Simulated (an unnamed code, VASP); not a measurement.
**B24HN24 in VASP and in the unnamed code**

```xyz
49
Lattice="-3.8309 2.2118 -4.2269 3.8309 -2.2118 -4.2269 -3.8309 -6.6353 4.2269" Properties=species:S:1:pos:R:3 pbc="T T T"
B    -1.2695    0.7480   -4.2250
B     2.5595   -1.4692   -4.2273
B    -6.3784   -3.6824   -0.0022
B    -2.5495   -5.8976   -0.0020
B    -0.0010   -5.9019    0.0018
B    -3.8282   -3.6858   -0.0003
B    -1.2705   -3.6879   -0.0014
B    -1.2719   -3.6788   -4.2262
B    -2.5420   -1.4760    0.0026
B    -2.5396   -1.4775   -4.2250
B     0.0009   -1.4748   -4.2263
B     0.0094   -1.4714   -0.0014
B     1.2949   -0.7267   -6.3489
B     1.2823   -0.7347   -2.1146
B    -3.8242   -5.1600   -2.1140
B    -3.8235   -5.1588    2.1128
B    -5.1035   -2.9617   -2.1220
B    -1.2719   -5.1584   -2.1146
B     1.2746   -5.1655   -2.1271
B    -2.5545   -2.9520   -2.1039
B    -0.0004   -2.9435   -2.1112
B    -3.8162   -0.7403   -2.1276
B    -1.2699   -0.7272   -2.1041
B    -1.2692   -0.7248   -6.3539
N    -1.2705    0.7406   -5.8112
N    -1.2687    0.7452   -1.5793
N    -2.5491   -5.8975    2.6417
N    -2.5473   -5.8944   -1.5851
N     0.0049   -5.8971   -1.5843
N    -3.8290   -3.6892   -1.5793
N    -1.2733   -3.6852   -1.5813
N    -5.1021   -1.4913   -1.6021
N    -2.5471   -1.4731   -1.5806
N     1.2709   -3.6774   -1.5957
N     0.0221   -1.4630   -5.8290
N     0.0056   -1.4702   -1.5814
N    -2.5448    1.4820   -3.7014
N     1.2861   -0.7331   -3.6957
N    -3.8262   -5.1615   -3.6970
N    -3.8233   -5.1566    0.5298
N    -1.2743   -5.1644    0.5255
N    -1.2715   -5.1628   -3.6956
N    -2.5479   -2.9513    0.5259
N    -2.5727   -2.9620   -3.6722
N     0.0280   -2.9598   -3.6762
N    -3.8266   -0.7344   -3.6995
N    -1.2704   -0.7066   -3.6723
N     2.5636   -2.9452   -3.7010
H    -1.2686   -2.2107   -4.8429
```

Alike in both runs: task single point; functional PBE; k mesh 2 × 2 × 2; occupations gaussian, width 0.05 eV; collinear spin.

```csv
,VASP,unnamed code
version,VASP 6.6.1,unnamed code
potentials or method,"VASP PAW PBE potentials, release 64 (B, N, H)","scalar-relativistic, plane waves, PAW"
plane-wave cutoff (eV),520,420
valence electrons in the cell,193,193
```

```csv
,VASP,unnamed code,unnamed code less VASP
gap on the k mesh at the Fermi level (eV),0.83,0.84,+0.005
rms of the force components (eV/Å),0.004,0.003,-0.0006
net moment per atom (μB),0.02,0.02,0.000
size of the moment on the site where the two differ most (μB),0.33,0.42,+0.088
```

Site moments also hang on the region over which each program counts them. Atom by atom the forces differ by 0.002 eV/Å (rms over components). With one functional, cell and mesh, what is left measures potentials, basis and numerics. The unnamed code's warnings: moment headroom below auto, stability check not made.

The k mesh is coarse, so the values compare programs but aren't converged.

Cost of the runs:

|  | VASP | unnamed code |
| --- | --- | --- |
| wall time | not given | 15 s |
| run on | 4 cores (one MPI rank each) | 4 threads |
| processor | AMD EPYC 7R13 (Zen 3) | Intel Xeon Platinum 8259CL (Skylake/Cascade Lake) |
| launch command | `mpirun -np 4 vasp_std > vasp.out` | `dft run input.yaml --threads 4 --pin off --max-ram 10240MiB --backend cpu --events-out ev --progress --plain --runs-dir out` |

Each run was timed once on a shared host, so it is rough. A run may also have computed things that aren't shown. The unnamed code was a development build. These times show the scale of the cost.
